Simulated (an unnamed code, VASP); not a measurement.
LiZr4N3 in VASP and in the unnamed code

```
Li Zr N
1.0
     3.22650    0.00000    0.00000
    -1.61325    2.79423    0.00000
     0.00000    0.00000   26.71898
Li Zr N
2 8 6
Direct
  0.66667 0.33333 0.75000
  0.33333 0.66667 0.25000
  0.66667 0.33333 0.55227
  0.33333 0.66667 0.64927
  0.33333 0.66667 0.44773
  0.66667 0.33333 0.35073
  0.66667 0.33333 0.94773
  0.33333 0.66667 0.85073
  0.33333 0.66667 0.05227
  0.66667 0.33333 0.14927
  0.00000 0.00000 0.60444
  0.00000 0.00000 0.39556
  0.00000 0.00000 0.50000
  0.00000 0.00000 0.89556
  0.00000 0.00000 0.10444
  0.00000 0.00000 0.00000
```

Alike in both runs: functional PBE; k mesh 12 × 12 × 2; occupations gaussian, width 0.1 eV; no spin polarisation.

The unnamed code relaxed the structure, and its values are those at the end. VASP's run is a single point on that final structure, the one shown.

|  | VASP | unnamed code |
| --- | --- | --- |
| version | VASP 6.6.1 | unnamed code |
| potentials or method | VASP PAW PBE potentials, release 64 (Li_sv, Zr_sv, N) | scalar-relativistic, plane waves, PAW |
| plane-wave cutoff (eV) | 520 | 420 |
| valence electrons in the cell | 132 | 132 |

|  | VASP | unnamed code | unnamed code less VASP |
| --- | --- | --- | --- |
| gap on the k mesh at the Fermi level (eV) | none | none | - |
| rms of the force components (eV/Å) | 0.008 | 0.001 | -0.0073 |

A gap of «none» marks a metal or a gap that the smearing closes. The functional is the same, so the differences come from potentials, cutoffs and numerics.

Noted on VASP's run: the cutoff is under 1.25 times that of the potentials, so the pressure is a little rough.

Time and hardware:

|  | VASP | unnamed code |
| --- | --- | --- |
| wall time | not given | 165 s |
| run on | 1 core | 1 thread |
| processor | Intel Xeon Platinum 8488C (Sapphire Rapids) | Intel Xeon 6975P-C (Granite Rapids) |
| launch command | `mpirun -np 1 vasp_std > vasp.out` | `dft run input.yaml --threads 1 --pin off --max-ram 2560MiB --backend cpu --events-out ev --progress --plain --runs-dir out` |

Each time is that of a single run on a shared host, so it is rough. The unnamed code's time covers its whole relaxation, of 6 steps. The unnamed code was a development build.
